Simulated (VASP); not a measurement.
# Fe (Im-3m) in VASP: a series of runs

Runs on Fe. Level: PBE. Tasks: single point, relaxation of cell and atoms.

All numbers are computed with VASP 6.6.1; they aren't measurements. Logs are shortened: lines on timing, memory, paths and dates and some standing lists are left out, and cuts for length are marked.

### Step 1. The cell of the first run

Symmetry: Im-3m, No. 229, cubic system. The conventional cell has a = 2.542 Å, b = 2.542 Å, c = 2.542 Å, α = 90.00°, β = 90.00°, γ = 90.00°. Within 2.9 Å of Fe (site symmetry m-3m) lie 14 Fe at 2.20 to 2.54 Å.

### Step 2. Single point, PBE (volume scaled by 0.78)

Contents of INCAR:

```
SYSTEM = Fe
  PREC = Accurate
  ENCUT = 520
  EDIFF = 1E-7
  ISMEAR = -1
  SIGMA = 0.1
  LREAL = .FALSE.
  LASPH = .TRUE.
  NELM = 60
  ALGO = Normal
  ISIF = 2
  LWAVE = .FALSE.
  LCHARG = .FALSE.
  GGA = PE
  NBANDS = 10
```

Contents of KPOINTS:

```
Automatic mesh
0
G
  21 21 21
  0 0 0
```

Contents of POSCAR:

```
Fe
1.0
   -1.2711775677      1.2711775677      1.2711775677
    1.2711775677     -1.2711775677      1.2711775677
    1.2711775677      1.2711775677     -1.2711775677
Fe
1
Direct
    0.0000000000      0.0000000000      0.0000000000
```

Potentials or basis: VASP PAW PBE potentials, release 64 (Fe).

The run is started by

```
$ cat potpaw_PBE.64/Fe/POTCAR > POTCAR
$ mpirun -np 1 vasp_std > vasp.out
```

OUTCAR:

```text
SYSTEM = Fe
   PREC = Accurate
   ENCUT = 520
   EDIFF = 1E-7
   ISMEAR = -1
   LREAL = .FALSE.
   LASPH = .TRUE.
   NELM = 60
   ISIF = 2
   GGA = PE

 ion  position               nearest neighbor table
   1  0.000  0.000  0.000-

  LATTYP: Found a body centered cubic cell.
 ALAT       =     2.5423551354

  Lattice vectors:

 A1 = (  -1.2711775677,   1.2711775677,   1.2711775677)
 A2 = (   1.2711775677,  -1.2711775677,   1.2711775677)
 A3 = (   1.2711775677,   1.2711775677,  -1.2711775677)

Analysis of symmetry for initial positions (statically):
=====================================================================
 Subroutine PRICEL returns:
 Original cell was already a primitive cell.

 Routine SETGRP: Setting up the symmetry group for a
 body centered cubic supercell.

 Subroutine GETGRP returns: Found 48 space group operations
 (whereof 48 operations were pure point group operations)
 out of a pool of 48 trial point group operations.

The static configuration has the point symmetry O_h .

Analysis of symmetry for dynamics (positions and initial velocities):
=====================================================================
 Subroutine PRICEL returns:
 Original cell was already a primitive cell.

 Routine SETGRP: Setting up the symmetry group for a
 body centered cubic supercell.

 Subroutine GETGRP returns: Found 48 space group operations
 (whereof 48 operations were pure point group operations)
 out of a pool of 48 trial point group operations.

The dynamic configuration has the point symmetry O_h .

 Subroutine INISYM returns: Found 48 space group operations
 (whereof 48 operations are pure point group operations),
 and found     1 'primitive' translations

----------------------------------------------------------------------------------------

                                     Primitive cell

  volume of cell :       8.2163

  direct lattice vectors                    reciprocal lattice vectors
    -1.271177568  1.271177568  1.271177568     0.000000000  0.393336079  0.393336079
     1.271177568 -1.271177568  1.271177568     0.393336079  0.000000000  0.393336079
     1.271177568  1.271177568 -1.271177568     0.393336079  0.393336079  0.000000000

  length of vectors
     2.201744133  2.201744133  2.201744133     0.556261217  0.556261217  0.556261217

  position of ions in fractional coordinates (direct lattice)
     0.000000000  0.000000000  0.000000000

  ion indices of the primitive-cell ions
   primitive index   ion index
                 1           1

----------------------------------------------------------------------------------------

 KPOINTS: Automatic mesh

Automatic generation of k-mesh.
 Grid dimensions read from file:
 generate k-points for:   21   21   21

 Generating k-lattice:

  Cartesian coordinates                     Fractional coordinates (reciprocal lattice)
     0.000000000  0.018730289  0.018730289     0.047619048  0.000000000  0.000000000
     0.018730289  0.000000000  0.018730289     0.000000000  0.047619048  0.000000000
     0.018730289  0.018730289  0.000000000     0.000000000  0.000000000  0.047619048

  Length of vectors
     0.026488629  0.026488629  0.026488629

  Shift w.r.t. Gamma in fractional coordinates (k-lattice)
     0.000000000  0.000000000  0.000000000

 Subroutine IBZKPT returns following result:
 ===========================================

 Found    286 irreducible k-points:

 Following reciprocal coordinates:
            Coordinates               Weight
  0.000000  0.000000  0.000000      1.000000
  0.047619  0.000000  0.000000     12.000000
  0.095238  0.000000  0.000000     12.000000
  0.142857  0.000000  0.000000     12.000000
  0.190476  0.000000  0.000000     12.000000
  0.238095  0.000000  0.000000     12.000000
[... 16 lines left out ...]
  0.142857  0.095238 -0.000000     48.000000
  0.190476  0.095238 -0.000000     48.000000
 [... further k-points ...]
   k-points           NKPTS =    286   k-points in BZ     NKDIM =    286   number of bands    NBANDS=     10
   number of dos      NEDOS =    301   number of ions     NIONS =      1
   total plane-waves  NPLWV =   4096
   dimension x,y,z NGX =    16 NGY =   16 NGZ =   16
   dimension x,y,z NGXF=    32 NGYF=   32 NGZF=   32
   ions per type =               1
   NGX,Y,Z   is equivalent  to a cutoff of  12.08, 12.08, 12.08 a.u.
   NGXF,Y,Z  is equivalent  to a cutoff of  24.16, 24.16, 24.16 a.u.
 SYSTEM =  Fe
   PREC   = accura    normal or accurate (medium, high low for compatibility)
   ISTART =      0    job   : 0-new  1-cont  2-samecut
   ICHARG =      2    charge: 1-file 2-atom 10-const
   ISPIN  =      1    spin polarized calculation?
   LNONCOLLINEAR =      F non collinear calculations
   LSORBIT =      F    spin-orbit coupling
   LASPH  =      T    aspherical Exc in radial PAW
   ENCUT  =  520.0 eV  38.22 Ry    6.18 a.u.   4.09  4.09  4.09*2*pi/ulx,y,z
   NELM   =     60;   NELMIN=  2; NELMDL= -5     # of ELM steps
   EDIFF  = 0.1E-06   stopping-criterion for ELM
   LREAL  =      F    real-space projection
   EDIFFG = 0.1E-05   stopping-criterion for IOM
   NSW    =      0    number of steps for IOM
   IBRION =     -1    ionic relax: 0-MD 1-quasi-New 2-CG
   NFREE  =      0    steps in history (QN), initial steepest desc. (CG)
   ISIF   =      2    stress and relaxation
   ISYM   =      2    0-nonsym 1-usesym 2-fastsym
   POTIM  = 0.5000    time-step for ionic-motion
   TEBEG  =    0.0;   TEEND  =   0.0 temperature during run
   PSTRESS=    0.0 pullay stress
   NELECT =       8.0000    total number of electrons
   NUPDOWN=      -1.0000    fix difference up-down
   EMIN   =  10.00;   EMAX   =-10.00  energy-range for DOS
   EFERMI =   0.00;   METHOD = LEGACY
   ISMEAR =    -1;   SIGMA  =   0.10  broadening in eV -4-tet -1-fermi 0-gaus
   EFERMI_NEDOS =   21; number of points for ismear=-14 and -15
   IALGO  =     38    algorithm
   IMIX   =      4    mixing-type and parameters
     AMIX     =   0.40;   BMIX     =  1.00
     AMIX_MAG =   1.60;   BMIX_MAG =  1.00
  volume/ion in A,a.u.               =       8.22        55.45
  Fermi-wavevector in a.u.,A,eV,Ry     =   1.622602  3.066273 35.821915  2.632836
  Thomas-Fermi vector in A             =   2.716188
   LORBIT       =      0    0 simple, 1 ext, 2 COOP (PROOUT), +10 PAW based schemes
   GGA     = PE    functional components
[... 5 lines left out ...]
 non-spin polarized calculation
  energy-cutoff  :      520.00
  volume of cell :        8.22
 maximum number of plane-waves:       236
   NGX =  9   NGY =  9   NGZ =  9

 number of electron       8.0000001 magnetization

 Free energy of the ion-electron system (eV)
  ---------------------------------------------------
  ext. energy  EPLUGINS =         0.00000000
  ---------------------------------------------------
  free energy    TOTEN  =        -7.16679148 eV

  energy without entropy =       -7.09396318  energy(sigma->0) =       -7.13037733

 E-fermi :   9.8440     XC(G=0): -15.0895

 val. band max:        9.8437952055   @ k =   0.2857   0.2381   0.0476
 cond. band min:       9.8465867297   @ k =  -0.4286  -0.4286   0.1905
 fundamental gap:      0.0027915241
 Fermi energy:         9.8440118152

 k-point     1 :       0.0000    0.0000    0.0000
  band No.  band energies     occupation
      1      -0.5227      2.00000
      2       7.3101      2.00000
      3       7.3101      2.00000
      4       7.3101      2.00000
      5       9.7463      1.45311
      6       9.7463      1.45310
      7      37.9729      0.00000
      8      37.9729      0.00000
      9      37.9729      0.00000
     10      45.7613      0.00000

 k-point     2 :       0.0476    0.0000    0.0000
  band No.  band energies     occupation
      1      -0.3990      2.00000
      2       7.2639      2.00000
      3       7.3047      2.00000
      4       7.3932      2.00000
      5       9.6946      1.63329
      6       9.7499      1.43852
      7      37.4981      0.00000
      8      37.8927      0.00000
      9      38.0090      0.00000
     10      45.4818      0.00000

 k-point     3 :       0.0952    0.0000    0.0000
  band No.  band energies     occupation
      1      -0.0362      2.00000
      2       7.1310      2.00000
      3       7.2790      2.00000
      4       7.6383      2.00000
      5       9.5646      1.88475
      6       9.7619      1.38904
      7      36.2748      0.00000
      8      37.5848      0.00000
      9      38.1091      0.00000
     10      45.0393      0.00000

 k-point     4 :       0.1429    0.0000    0.0000
  band No.  band energies     occupation
      1       0.5392      2.00000
      2       6.9268      2.00000
      3       7.2131      2.00000
      4       8.0321      2.00000
      5       9.4218      1.97109
      6       9.7844      1.28951
      7      34.5889      0.00000
      8      36.9367      0.00000
      9      38.2521      0.00000
     10      44.9883      0.00000
[... 222 lines left out ...]
 k-point    22 :       0.0952    0.0952    0.0000
  band No.  band energies     occupation
      1       0.8727      2.00000
      2       6.9071      2.00000
      3       7.0162      2.00000
      4       8.3266      2.00000
      5       9.3033      1.99107
      6       9.8517      0.96168
      7      34.1516      0.00000
      8      35.6761      0.00000
      9      38.8315      0.00000
     10      43.4656      0.00000

 k-point    23 :       0.1429    0.0952   -0.0000
  band No.  band energies     occupation
      1       1.5887      2.00000
      2       6.6817      2.00000
      3       6.8546      2.00000
      4       8.8830      1.99987
      5       9.2064      1.99660
      6       9.9291      0.59855
      7      32.5051      0.00000
      8      34.4647      0.00000
      9      39.1151      0.00000
     10      41.6520      0.00000

 k-point    24 :       0.1905    0.0952   -0.0000
  band No.  band energies     occupation
      1       2.3700      2.00000
      2       6.4081      2.00000
      3       6.7451      2.00000
      4       9.1975      1.99689
      5       9.5428      1.90624
      6      10.0211      0.29098
      7      30.4955      0.00000
      8      33.3542      0.00000
      9      39.0293      0.00000
     10      40.3122      0.00000

 [... further k-points ...]
[... 5 lines left out ...]
  --------------------------------------------------------------------------------------
  -------------------------------------------------------------------------------------
  Total        5.8749476      5.8749476      5.8749476      0.0000000     -0.0000000     -0.0000000
  in kB     1145.6077094   1145.6077094   1145.6077094      0.0000000     -0.0000000     -0.0000000
  external PRESSURE =    1145.6077094 kB  Pullay stress =       0.0000000 kB

 VOLUME and BASIS-vectors are now :
 -----------------------------------------------------------------------------
  energy-cutoff  :      520.00
  volume of cell :        8.22
      direct lattice vectors                 reciprocal lattice vectors
    -1.271177568  1.271177568  1.271177568     0.000000000  0.393336079  0.393336079
     1.271177568 -1.271177568  1.271177568     0.393336079  0.000000000  0.393336079
     1.271177568  1.271177568 -1.271177568     0.393336079  0.393336079  0.000000000

 POSITION                                       TOTAL-FORCE (eV/Angst)
 -----------------------------------------------------------------------------------
      0.00000      0.00000      0.00000         0.000000      0.000000     -0.000000
 -----------------------------------------------------------------------------------
    total drift:                               -0.000000      0.000000      0.000000

  FREE ENERGIE OF THE ION-ELECTRON SYSTEM (eV)
  ---------------------------------------------------
  free  energy   TOTEN  =        -7.1667914754 eV

  energy  without entropy=       -7.0939631844  energy(sigma->0) =       -7.13037733
```

It took 16 s on 1 thread of AMD EPYC 7R43 (Zen 3), shared host; peak memory 0.1 GiB.

What came out:

```
Free energy            : -7.1668 eV
Pressure               : 114.6 GPa
Band gap on the k mesh : zero (band 4 reaches 11.27 eV, above the bottom of band 5 at 8.38 eV)
```

Caveat: the cell differs from its parent crystal (volume scaled by 0.78); the run has no spin polarisation. Spin polarisation is off, so any magnetic state and its effect on volume and gap are missing.

### Step 3. Single point, PBE (volume scaled by 0.88)

Contents of INCAR:

```
PREC = Accurate
ENCUT = 520
EDIFF = 1E-6
ISMEAR = -1
SIGMA = 0.1
LREAL = False
LASPH = True
NELM = 60
ALGO = Normal
ISIF = 2
LWAVE = False
LCHARG = False
GGA = PE
NBANDS = 10
```

Contents of KPOINTS:

```
regular mesh
0
Gamma
  21 21 21
```

Contents of POSCAR:

```
Fe
1.0
   -1.3233322915      1.3233322915      1.3233322915
    1.3233322915     -1.3233322915      1.3233322915
    1.3233322915      1.3233322915     -1.3233322915
Fe
1
Direct
    0.0000000000      0.0000000000      0.0000000000
```

Potentials or basis: VASP PAW PBE potentials, release 64 (Fe).

The run is started by

```
$ cat potpaw_PBE.64/Fe/POTCAR > POTCAR
$ mpirun -np 1 vasp_std > vasp.out
```

Run time: 20 s. Hardware: 1 thread of AMD EPYC 7R43 (Zen 3), shared host; peak memory 0.1 GiB.

The run converged. Its results:

| Item | Value |
| --- | --- |
| Free energy | -7.6663 eV |
| Pressure | 44.3 GPa |
| Band gap on the k mesh | zero (band 4 reaches 9.41 eV, above the bottom of band 5 at 7.01 eV) |

Levels at points of the mesh, in eV from the Fermi level:
| k point | band 1 | band 2 | band 3 | band 4 | band 5 | band 6 | band 7 | band 8 |
| --- | --- | --- | --- | --- | --- | --- | --- | --- |
| (0.00, 0.00, 0.00) | -9.64 | -2.13 | -2.13 | -2.13 | -0.06 | -0.06 | 26.91 | 26.91 |

Caveat: the cell differs from its parent crystal (volume scaled by 0.88); the run has no spin polarisation. Spin polarisation is off, so any magnetic state and its effect on volume and gap are missing.

### Step 4. Single point, PBE

This run uses another cell than the first one, of 10.53 Å³/atom, 1.282 times its volume.

Contents of INCAR:

```
SYSTEM = Fe
PREC = Accurate ; ENCUT = 520
EDIFF = 1E-6 ; ISMEAR = -1
SIGMA = 0.1 ; LREAL = .False.
LASPH = .True. ; NELM = 80
ALGO = Normal ; ISIF = 2
LWAVE = .False. ; LCHARG = .False.
GGA = PE ; NBANDS = 10
```

Contents of KPOINTS:

```
regular mesh
0
Gamma
  21 21 21
  0 0 0
```

Contents of POSCAR:

```
Fe
1.0
   -1.3809396077      1.3809396077      1.3809396077
    1.3809396077     -1.3809396077      1.3809396077
    1.3809396077      1.3809396077     -1.3809396077
Fe
1
Direct
    0.0000000000      0.0000000000      0.0000000000
```

The run is started by

```
$ cat potpaw_PBE.64/Fe/POTCAR > POTCAR
$ mpirun -np 1 vasp_std > vasp.out
```

It took 22 s on 1 thread of AMD EPYC 7R43 (Zen 3), shared host; peak memory 0.11 GiB.

It converged, with:

| Property | Result |
| --- | --- |
| Free energy | -7.8185 eV |
| Pressure | -0.6 GPa |
| Band gap on the k mesh | zero (band 4 reaches 7.68 eV, above the bottom of band 5 at 5.69 eV) |

Levels at points of the mesh, in eV from the Fermi level:
```tsv
k point	band 2	band 3	band 4	band 5	band 6	band 7
(0.00, 0.00, 0.00)	-1.77	-1.77	-1.77	-0.04	-0.04	25.62
```

Caveat: the run has no spin polarisation.

### Step 5. Relaxation of cell and atoms, PBE

This run uses another cell than the first one, of 11.36 Å³/atom, 1.383 times its volume.

Contents of INCAR:

```
SYSTEM = Fe
  PREC = Accurate
  ENCUT = 600
  EDIFF = 1E-6
  ISMEAR = -1
  SIGMA = 0.1
  LREAL = .FALSE.
  LASPH = .TRUE.
  NELM = 60
  ALGO = Normal
  ISIF = 3
  LWAVE = .FALSE.
  LCHARG = .FALSE.
  GGA = PE
  IBRION = 2
  NSW = 60
  EDIFFG = -0.005
```

Contents of KPOINTS:

```
Automatic mesh
0
G
  21 21 21
  0 0 0
```

Contents of POSCAR:

```
Fe
1.0
   -1.4163059443      1.4163059443      1.4163059443
    1.4163059443     -1.4163059443      1.4163059443
    1.4163059443      1.4163059443     -1.4163059443
Fe
1
Direct
    0.0000000000      0.0000000000      0.0000000000
```

The run is started by

```
$ cat potpaw_PBE.64/Fe/POTCAR > POTCAR
$ mpirun -np 1 vasp_std > vasp.out
```

It took 2.1 min on 1 thread of Intel Xeon Platinum 8375C at 2.90GHz (Ice Lake), shared host; peak memory 0.16 GiB.

Results (log left out):

- Free energy: -7.8184 eV
- Relaxed volume: 10.51 Å³/atom
- Relaxed cell: a = 2.390 Å, b = 2.390 Å, c = 2.390 Å, α = 109.47°, β = 109.47°, γ = 109.47°
- Space group after relaxing (to 0.05 Å): Im-3m (No. 229)
- Energy gained by relaxing: 49.3 meV/atom
- Ionic steps: 7
- Pressure after relaxing: 0.0 GPa
- Band gap on the k mesh: zero (band 4 reaches 7.71 eV, above the bottom of band 5 at 5.71 eV)

The path:
```
step  energy change (eV)  largest force (eV/Å)  pressure (GPa)  volume (Å³)
   1              0.0000                0.0000          -17.10        11.36
   2              0.0502                0.0000           34.37         9.48
   3             -0.0493                0.0000           -0.46        10.53
   4             -0.0493                0.0000           -0.09        10.51
   5             -0.0493                0.0000            0.33        10.49
   6             -0.0493                0.0000           -0.36        10.52
   7             -0.0493                0.0000            0.02        10.51
```

Final structure:
```cif
data_structure
_symmetry_space_group_name_H-M 'P 1'
_symmetry_Int_Tables_number 1
_cell_length_a 2.3898
_cell_length_b 2.3898
_cell_length_c 2.3898
_cell_angle_alpha 109.471
_cell_angle_beta 109.471
_cell_angle_gamma 109.471
_cell_volume 10.51
loop_
_atom_site_label
_atom_site_type_symbol
_atom_site_fract_x
_atom_site_fract_y
_atom_site_fract_z
_atom_site_occupancy
Fe1 Fe 0.00000 0.00000 0.00000 1
```

Levels at points of the mesh, in eV from the Fermi level:
```
           k point  band 1  band 2  band 3  band 4  band 5  band 6  band 7  band 8
(0.00, 0.00, 0.00)   -8.88   -1.78   -1.78   -1.78   -0.04   -0.04   25.64   25.64
```

Caveat: the run has no spin polarisation. Spin polarisation is off, so any magnetic state and its effect on volume and gap are missing.

### Step 6. The runs side by side

```csv
task,cell,cutoff (eV),gap on the mesh (eV),pressure (GPa)
single point,"a = 2.202 Å, angles 109.5°, 1 atom",520,none,114.6
single point,"a = 2.292 Å, angles 109.5°, 1 atom",520,none,44.3
single point,"a = 2.392 Å, angles 109.5°, 1 atom",520,none,-0.6
relaxation of cell and atoms,"relaxed from a = 2.453 Å, angles 109.5°, 1 atom",600,none,0.0
```

Alike in all rows: level PBE; potentials or basis VASP PAW PBE potentials, release 64 (Fe); no spin polarisation; k mesh 21 × 21 × 21; smearing fermi-dirac 0.1 eV.

Caveats: the run has no spin polarisation.

Total energies depend on the potentials used, so only differences within one code and one set of settings carry meaning.
